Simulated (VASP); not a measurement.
# TeP2 (P2_1) in VASP: relaxation of cell and atoms with PBE

Aim: the relaxation of cell and atoms of TeP2 with PBE.

Everything below comes from runs of VASP 6.6.1. Logs are shortened: lines on timing, memory, paths and dates and some standing lists are left out, and cuts for length are marked.

## 1. The cell of the first run

It takes space group P2_1 (No. 4, monoclinic). The conventional cell has a = 4.487 Å, b = 8.659 Å, c = 5.092 Å, α = 90.00°, β = 90.84°, γ = 90.00°. Te (site symmetry 1) has 2 P at 2.51 to 2.52 Å within 3.3 Å. Within 2.7 Å of P (site symmetry 1) lie 1 P at 2.03 Å and 1 Te at 2.51 Å. Within 2.7 Å of P (site symmetry 1) lie 1 P at 2.03 Å and 1 Te at 2.52 Å.

## 2. Relaxation of cell and atoms, PBE

Contents of INCAR:

```
ALGO = Normal
EDIFF = 1E-6
EDIFFG = -0.01
ENCUT = 600
GGA = PE
IBRION = 2
ISIF = 3
ISMEAR = 0
LASPH = T
LCHARG = F
LREAL = F
LUSENCCL = F
LWAVE = F
NELM = 60
NSW = 100
PREC = Accurate
SIGMA = 0.02
```

Contents of KPOINTS:

```
k-points
0
Gamma
  8 4 8
```

Contents of POSCAR:

```
TeP2
1.0
    4.4869169120      0.0000000000      0.0000000000
    0.0000000000      8.6593449375      0.0000000000
   -0.0749331052      0.0000000000      5.0914943868
Te P
2 4
Direct
    0.4974522541      0.4956506506      0.4998169611
    0.5025477459      0.9956506506      0.5001830389
    0.2089189910      0.1678718098      0.7967868334
    0.7887911340      0.6705395813      0.8047086988
    0.2112088660      0.1705395813      0.1952913012
    0.7910810090      0.6678718098      0.2032131666
```

Potentials or basis: VASP PAW PBE potentials, release 64 (Te, P).

The run is started by

```
cat potpaw_PBE.64/Te/POTCAR potpaw_PBE.64/P/POTCAR > POTCAR
mpirun -np 1 vasp_std > vasp.out
```

OUTCAR:

```text
EDIFF = 1E-6
   EDIFFG = -0.01
   ENCUT = 600
   GGA = PE
   IBRION = 2
   ISIF = 3
   ISMEAR = 0
   LASPH = T
   LREAL = F
   NELM = 60
   NSW = 100
   PREC = Accurate

 ion  position               nearest neighbor table
   1  0.497  0.496  0.500-   6 2.51   4 2.52
   2  0.503  0.996  0.500-   3 2.51   5 2.52
   3  0.209  0.168  0.797-   5 2.03   2 2.51
   4  0.789  0.671  0.805-   6 2.03   1 2.52
   5  0.211  0.171  0.195-   3 2.03   2 2.52
   6  0.791  0.668  0.203-   4 2.03   1 2.51

  LATTYP: Found a simple monoclinic cell.
 ALAT       =     4.4869169120
 B/A-ratio  =     1.9299098038
 C/A-ratio  =     1.1348651789
 COS(beta)  =    -0.0147157172

  Lattice vectors:

 A1 = (   4.4869169120,   0.0000000000,   0.0000000000)
 A2 = (   0.0000000000,   8.6593449375,   0.0000000000)
 A3 = (  -0.0749331052,   0.0000000000,   5.0914943868)

Analysis of symmetry for initial positions (statically):
=====================================================================
 Subroutine PRICEL returns:
 Original cell was already a primitive cell.

 Routine SETGRP: Setting up the symmetry group for a
 simple monoclinic supercell.

 Subroutine GETGRP returns: Found  2 space group operations
 (whereof  1 operations were pure point group operations)
 out of a pool of  4 trial point group operations.

The static configuration has the point symmetry C_1 .
 The point group associated with its full space group is C_2 .

Analysis of symmetry for dynamics (positions and initial velocities):
=====================================================================
 Subroutine PRICEL returns:
 Original cell was already a primitive cell.

 Routine SETGRP: Setting up the symmetry group for a
 simple monoclinic supercell.

 Subroutine GETGRP returns: Found  2 space group operations
 (whereof  1 operations were pure point group operations)
 out of a pool of  4 trial point group operations.

The dynamic configuration has the point symmetry C_1 .
 The point group associated with its full space group is C_2 .

 Subroutine INISYM returns: Found  2 space group operations
 (whereof  1 operations are pure point group operations),
 and found     1 'primitive' translations

----------------------------------------------------------------------------------------

                                     Primitive cell

  volume of cell :     197.8237

  direct lattice vectors                    reciprocal lattice vectors
     4.486916912  0.000000000  0.000000000     0.222870184 -0.000000000  0.003280050
     0.000000000  8.659344938  0.000000000     0.000000000  0.115482176 -0.000000000
    -0.074933105  0.000000000  5.091494387     0.000000000  0.000000000  0.196405991

  length of vectors
     4.486916912  8.659344938  5.092045764     0.222894320  0.115482176  0.196405991

  position of ions in fractional coordinates (direct lattice)
     0.497452254  0.495650651  0.499816961
     0.502547746  0.995650651  0.500183039
     0.208918991  0.167871810  0.796786833
     0.788791134  0.670539581  0.804708699
     0.211208866  0.170539581  0.195291301
     0.791081009  0.667871810  0.203213167

  ion indices of the primitive-cell ions
   primitive index   ion index
                 1           1
                 2           2
                 3           3
                 4           4
                 5           5
                 6           6

----------------------------------------------------------------------------------------

 KPOINTS: k-points

Automatic generation of k-mesh.
 Grid dimensions read from file:
 generate k-points for:    8    4    8

 Generating k-lattice:

  Cartesian coordinates                     Fractional coordinates (reciprocal lattice)
     0.027858773 -0.000000000  0.000410006     0.125000000  0.000000000 -0.000000000
     0.000000000  0.028870544 -0.000000000     0.000000000  0.250000000  0.000000000
     0.000000000  0.000000000  0.024550749     0.000000000  0.000000000  0.125000000

  Length of vectors
     0.027861790  0.028870544  0.024550749

  Shift w.r.t. Gamma in fractional coordinates (k-lattice)
     0.000000000  0.000000000  0.000000000

 Subroutine IBZKPT returns following result:
 ===========================================

 Found    102 irreducible k-points:

 Following reciprocal coordinates:
            Coordinates               Weight
  0.000000  0.000000  0.000000      1.000000
  0.125000  0.000000  0.000000      2.000000
  0.250000  0.000000  0.000000      2.000000
  0.375000  0.000000  0.000000      2.000000
  0.500000  0.000000  0.000000      1.000000
  0.000000  0.250000  0.000000      2.000000
[... 16 lines left out ...]
 -0.125000  0.000000  0.125000      2.000000
  0.000000  0.250000  0.125000      4.000000
 [... further k-points ...]
   k-points           NKPTS =    102   k-points in BZ     NKDIM =    102   number of bands    NBANDS=     20
   number of dos      NEDOS =    301   number of ions     NIONS =      6
   total plane-waves  NPLWV = 105840
   dimension x,y,z NGX =    36 NGY =   70 NGZ =   42
   dimension x,y,z NGXF=    72 NGYF=  140 NGZF=   84
   ions per type =               2   4
   NGX,Y,Z   is equivalent  to a cutoff of  13.34, 13.44, 13.71 a.u.
   NGXF,Y,Z  is equivalent  to a cutoff of  26.68, 26.88, 27.42 a.u.
 SYSTEM =  unknown system
   PREC   = accura    normal or accurate (medium, high low for compatibility)
   ISTART =      0    job   : 0-new  1-cont  2-samecut
   ICHARG =      2    charge: 1-file 2-atom 10-const
   ISPIN  =      1    spin polarized calculation?
   LNONCOLLINEAR =      F non collinear calculations
   LSORBIT =      F    spin-orbit coupling
   LASPH  =      T    aspherical Exc in radial PAW
   ENCUT  =  600.0 eV  44.10 Ry    6.64 a.u.   8.96 17.29 10.17*2*pi/ulx,y,z
   NELM   =     60;   NELMIN=  2; NELMDL= -5     # of ELM steps
   EDIFF  = 0.1E-05   stopping-criterion for ELM
   LREAL  =      F    real-space projection
   EDIFFG = -.1E-01   stopping-criterion for IOM
   NSW    =    100    number of steps for IOM
   IBRION =      2    ionic relax: 0-MD 1-quasi-New 2-CG
   NFREE  =      1    steps in history (QN), initial steepest desc. (CG)
   ISIF   =      3    stress and relaxation
   ISYM   =      2    0-nonsym 1-usesym 2-fastsym
   POTIM  = 0.5000    time-step for ionic-motion
   TEBEG  =    0.0;   TEEND  =   0.0 temperature during run
   PSTRESS=    0.0 pullay stress
   NELECT =      32.0000    total number of electrons
   NUPDOWN=      -1.0000    fix difference up-down
   EMIN   =  10.00;   EMAX   =-10.00  energy-range for DOS
   EFERMI =   0.00;   METHOD = LEGACY
   ISMEAR =     0;   SIGMA  =   0.02  broadening in eV -4-tet -1-fermi 0-gaus
   EFERMI_NEDOS =   21; number of points for ismear=-14 and -15
   IALGO  =     38    algorithm
   IMIX   =      4    mixing-type and parameters
     AMIX     =   0.40;   BMIX     =  1.00
     AMIX_MAG =   1.60;   BMIX_MAG =  1.00
  volume/ion in A,a.u.               =      32.97       222.50
  Fermi-wavevector in a.u.,A,eV,Ry     =   0.892001  1.685638 10.825692  0.795666
  Thomas-Fermi vector in A             =   2.013894
   LORBIT       =      0    0 simple, 1 ext, 2 COOP (PROOUT), +10 PAW based schemes
   GGA     = PE    functional components
   LHFCALC =     F    Hartree Fock is set to
   AEXX    =    0.0000 exact exchange contribution
   IVDW    =     0    specifies the selected vdW correction
   LEPSILON=     F    determine dielectric tensor
   LRPA    =     F    only Hartree local field effects (RPA)
 conjugate gradient relaxation of ions
 non-spin polarized calculation
 Gauss-broadening in eV      SIGMA  =   0.02
  energy-cutoff  :      600.00
  volume of cell :      197.82
 maximum number of plane-waves:      6644
   NGX = 17   NGY = 35   NGZ = 21

--------------------------------------- Ionic step        1  -------------------------------------------

 number of electron      32.0000000 magnetization

 Free energy of the ion-electron system (eV)
  ---------------------------------------------------
  ext. energy  EPLUGINS =         0.00000000
  ---------------------------------------------------
  free energy    TOTEN  =       -25.23853779 eV

  energy without entropy =      -25.23853779  energy(sigma->0) =      -25.23853779

------------------------ aborting loop because EDIFF is reached ----------------------------------------

  FORCE on cell =-STRESS in cart. coord.  units (eV):
  Direction    XX          YY          ZZ          XY          YZ          ZX
  --------------------------------------------------------------------------------------
  -------------------------------------------------------------------------------------
  Total        0.0465714      0.1591523      0.0882554      0.0000000      0.0000000     -0.0485169
  in kB        0.3771826      1.2889767      0.7147818      0.0000000      0.0000000     -0.3929393
  external PRESSURE =       0.7936470 kB  Pullay stress =       0.0000000 kB
[... 101 lines left out ...]
  FREE ENERGIE OF THE ION-ELECTRON SYSTEM (eV)
  ---------------------------------------------------
  free  energy   TOTEN  =       -25.2390314934 eV

  energy  without entropy=      -25.2390314934  energy(sigma->0) =      -25.23903149

[... ionic steps 4 to 11 ...]

--------------------------------------- Ionic step       12  -------------------------------------------

 number of electron      32.0000001 magnetization

------------------------ aborting loop because EDIFF is reached ----------------------------------------
[... 75 lines left out ...]
--------------------------------------- Ionic step       14  -------------------------------------------

 number of electron      32.0000001 magnetization

 Free energy of the ion-electron system (eV)
  ---------------------------------------------------
  ext. energy  EPLUGINS =         0.00000000
  ---------------------------------------------------
  free energy    TOTEN  =       -25.23981408 eV

  energy without entropy =      -25.23981408  energy(sigma->0) =      -25.23981408

 E-fermi :   2.7680     XC(G=0):  -7.9268

 val. band max:        2.6754423045   @ k =   0.5000   0.0000   0.0000
 cond. band min:       3.0574933125   @ k =   0.0000   0.0000   0.5000
 fundamental gap:      0.3820510079
 Fermi energy:         2.7679969686

 k-point     1 :       0.0000    0.0000    0.0000
  band No.  band energies     occupation
      1     -10.6020      2.00000
      2     -10.2713      2.00000
      3      -7.6527      2.00000
      4      -7.2909      2.00000
      5      -4.9032      2.00000
      6      -4.6489      2.00000
[... 541 lines left out ...]
     19       4.6807      0.00000
     20       5.3307      0.00000

 [... further k-points ...]

------------------------ aborting loop because EDIFF is reached ----------------------------------------

  FORCE on cell =-STRESS in cart. coord.  units (eV):
  Direction    XX          YY          ZZ          XY          YZ          ZX
  --------------------------------------------------------------------------------------
  -------------------------------------------------------------------------------------
  Total       -0.0179749     -0.0323047     -0.0404241      0.0000000      0.0000000      0.0103307
  in kB       -0.1450579     -0.2607000     -0.3262240      0.0000000      0.0000000      0.0833691
  external PRESSURE =      -0.2439940 kB  Pullay stress =       0.0000000 kB
[... 21 lines left out ...]
  FREE ENERGIE OF THE ION-ELECTRON SYSTEM (eV)
  ---------------------------------------------------
  free  energy   TOTEN  =       -25.2398140759 eV

  energy  without entropy=      -25.2398140759  energy(sigma->0) =      -25.23981408

 reached required accuracy - stopping structural energy minimisation
```

Run time: 29 min. Hardware: 1 × NVIDIA H100 80GB with 1 thread of Intel Xeon Platinum 8481C at 2.70GHz (Sapphire Rapids), shared host; peak memory 1.6 GiB.

Results:

```yaml
Free_energy: -25.2398 eV
Relaxed_volume: 33.09 Å³/atom
Relaxed_cell: a = 4.467 Å, b = 8.726 Å, c = 5.094 Å, α = 90.00°, β = 90.90°, γ = 90.00°
Space_group_after_relaxing_to_0.1_Å: P2_1 (No. 4)
Energy_gained_by_relaxing: 0.2 meV/atom
Ionic_steps: 14
Pressure_after_relaxing: 0.0 GPa
Largest_force_after_relaxing: 0.010 eV/Å
Band_gap_on_the_k_mesh: 0.38 eV (least direct gap 0.88 eV)
```

Forces in eV/Å, atoms in the order of the input:
```
Te  -0.002  0.010 -0.001
Te   0.002  0.010  0.001
P    0.002 -0.006 -0.008
P   -0.003 -0.004 -0.006
P    0.003 -0.004  0.006
P   -0.002 -0.006  0.008
```

The path:
```csv
step,energy change (eV),largest force (eV/Å),pressure (GPa),volume (Å³)
1,0.0000,0.0619,0.08,197.82
2,-0.0005,0.0386,-0.05,198.29
3,-0.0005,0.0395,-0.06,198.34
4,-0.0007,0.0428,0.02,198.20
5,-0.0007,0.0386,0.01,198.21
6,-0.0009,0.0164,0.01,198.18
7,-0.0009,0.0179,0.01,198.17
8,-0.0010,0.0141,0.01,198.19
9,-0.0010,0.0123,0.00,198.27
10,-0.0011,0.0118,0.00,198.31
11,-0.0012,0.0115,-0.02,198.43
12,-0.0012,0.0175,-0.05,198.67
13,-0.0012,0.0147,-0.04,198.58
14,-0.0013,0.0100,-0.02,198.53
```

Final structure:
```cif
data_structure
_symmetry_space_group_name_H-M 'P 1'
_symmetry_Int_Tables_number 1
_cell_length_a 4.4667
_cell_length_b 8.7257
_cell_length_c 5.0945
_cell_angle_alpha 90.000
_cell_angle_beta 90.900
_cell_angle_gamma 90.000
_cell_volume 198.53
loop_
_atom_site_label
_atom_site_type_symbol
_atom_site_fract_x
_atom_site_fract_y
_atom_site_fract_z
_atom_site_occupancy
Te1 Te 0.49534 0.49655 0.49978 1
Te2 Te 0.50466 0.99655 0.50022 1
P1 P 0.20871 0.16838 0.79681 1
P2 P 0.78914 0.66913 0.80488 1
P3 P 0.21086 0.16913 0.19512 1
P4 P 0.79129 0.66838 0.20319 1
```

Levels at points of the mesh, in eV from the valence-band top:
```
           k point  band 14  band 15  band 16  band 17  band 18  band 19
(0.00, 0.00, 0.00)    -0.96    -0.84    -0.57     1.56     1.58     1.72
(0.50, 0.00, 0.00)    -1.63    -0.48     0.00     0.91     0.92     1.57
(0.00, 0.50, 0.00)    -1.56    -0.66    -0.66     1.49     1.49     1.92
(0.50, 0.50, 0.00)    -1.91    -0.17    -0.17     1.05     1.05     1.95
(0.00, 0.00, 0.50)    -1.14    -1.06    -0.69     0.38     1.12     1.43
(0.50, 0.00, 0.50)    -1.32    -1.30    -0.63     1.37     1.38     1.53
(0.00, 0.50, 0.50)    -1.19    -1.03    -1.03     0.98     0.98     1.62
(0.50, 0.50, 0.50)    -1.68    -1.30    -1.30     1.23     1.23     2.32
```

Caveat: spin-orbit coupling is left out, which moves the levels of the heavy elements; this functional lacks dispersion, which binds layers or chains, so the pressure and a relaxed spacing across them are unreliable.
